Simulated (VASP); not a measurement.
Crystal: GaAs.

```
CELL_PARAMETERS angstrom
0.00000 2.82500 2.82500
2.82500 0.00000 2.82500
2.82500 2.82500 0.00000
ATOMIC_POSITIONS crystal
Ga 0.00000 0.00000 0.00000
As 0.25000 0.25000 0.25000
```

| Item | Value |
| --- | --- |
| Program | VASP 6.6.1 |
| Task | relaxation of cell and atoms |
| Functional | PBE |
| Potentials or basis | VASP PAW PBE potentials, release 64 (Ga_d, As) |
| Cutoff | 500 eV |
| k mesh | 4 × 4 × 4 |
| Occupations | methfessel-paxton, width 0.01 eV |
| Spin | no spin polarisation |

At the start: pressure 3.9 GPa; volume 22.55 Å³/atom.

**Question.** How do energy, volume and symmetry change on relaxing?

**Answer.** Over 4 steps the energy falls by 14.7 meV/atom and the volume is 23.83 Å³/atom (+5.7 %); space group F-43m (No. 216, to 0.1 Å) before and after.

The path:
```
step  energy change (eV)  largest force (eV/Å)  pressure (GPa)  volume (Å³)
   1              0.0000                0.0000            3.88        45.09
   2             -0.0264                0.0000           -0.58        48.75
   3             -0.0293                0.0000           -0.22        47.82
   4             -0.0295                0.0000            0.00        47.67
```

Final structure:
```
Ga As
1.0
     0.00000    2.87782    2.87782
     2.87782    0.00000    2.87782
     2.87782    2.87782    0.00000
Ga As
1 1
Direct
  0.00000 0.00000 0.00000
  0.25000 0.25000 0.25000
```

Caveat: the k points lie up to 0.47 Å⁻¹ apart in the final cell.

Time and hardware: the PBE cell relaxation behind this (2 atoms in its input) took 25 s of wall time on one MPI rank of AMD EPYC 7R13 (Zen 3). The command was `mpirun -np 1 vasp_std > vasp.out`. The host was shared with other jobs.
